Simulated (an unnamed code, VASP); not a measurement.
## Zn: VASP beside the unnamed code

```
CELL_PARAMETERS angstrom
2.59724 0.00000 0.00000
-1.29862 2.24928 0.00000
0.00000 0.00000 4.59449
ATOMIC_POSITIONS crystal
Zn 0.33333 0.66667 0.25000
Zn 0.66667 0.33333 0.75000
```

Alike in both runs: functional LDA; k mesh 17 × 17 × 8; occupations fermi-dirac, width 0.05 eV; no spin polarisation.

The unnamed code relaxed the structure, and its values are those at the end. VASP's run is a single point on that final structure, the one shown.

```csv
,VASP,unnamed code
version,VASP 6.6.1,unnamed code
potentials or method,"VASP PAW LDA potentials, release 64 (Zn)",plane-wave PAW DFT
plane-wave cutoff (eV),500,420
valence electrons in the cell,24,24
```

```tsv
	VASP	unnamed code	unnamed code less VASP
pressure (GPa)	0.7	0.0	-0.74
```

The unnamed code warns that its potentials were made for another functional, while VASP's fit it. LDA's correlation is that of Perdew and Zunger in VASP and of Perdew and Wang (1992) in the unnamed code.

Time and hardware:

- unnamed code: 7.6 s of wall time on 2 threads of an AMD EPYC 7R13 (Zen 3), started by `dft run input.yaml --threads 2 --pin off --max-ram 30146MiB --backend cpu --events-out ev --progress --plain --runs-dir out`.

Each time is that of a single run on a host shared with other jobs, which can slow it. The unnamed code's time covers its whole relaxation, of 6 steps. The unnamed code was a development build. These times show the scale of the cost.
